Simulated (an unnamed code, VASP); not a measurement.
**TiO2 in VASP and in the unnamed code**

```
Ti O
1.0
     2.64037   -2.64044   -0.01970
     2.64037    2.64044   -0.01970
    -2.60455    0.00000    4.80274
Ti O
2 4
Direct
  0.12501 0.87499 0.25000
  0.87499 0.12501 0.75000
  0.32716 0.07718 0.65432
  0.67284 0.92282 0.34568
  0.92282 0.67284 0.84568
  0.07718 0.32716 0.15432
```

Alike in both runs: task single point; functional PBE; k mesh 6 × 6 × 6; occupations gaussian, width 0.05 eV; no spin polarisation; Hubbard terms Ti d U = 4.0 eV.

|  | VASP | unnamed code |
| --- | --- | --- |
| version | VASP 6.6.1 | unnamed code |
| potentials or method | VASP PAW PBE potentials, release 64 (Ti_sv, O) | scalar-relativistic, plane waves, PAW |
| plane-wave cutoff (eV) | 520 | 520 |
| valence electrons in the cell | 48 | 48 |

```csv
,VASP,unnamed code,unnamed code less VASP
gap on the k mesh at the Fermi level (eV),2.94,2.92,-0.018
least direct gap on the mesh (eV),3.18,3.14,-0.037
pressure (GPa),22.6,17.3,-5.29
"traceless stress, the component that is largest in VASP (GPa)",4.98,5.32,+0.343
rms of the force components (eV/Å),0.548,0.458,-0.0904
```

The programs project onto different local orbitals, so the same U acts differently, and such runs can settle in different states. Atom by atom the forces differ by 0.090 eV/Å (rms over components).

Time and hardware:

- unnamed code: 8.5 s of wall time on 4 threads of an Arm Neoverse N1, started by `dft run input.yaml --threads 4 --pin off --max-ram 8192MiB --backend cpu --events-out ev --progress --plain --runs-dir out`.

Each time is that of a single run on a shared host, so it is rough. A run may also have computed things that aren't shown. The unnamed code was a development build.
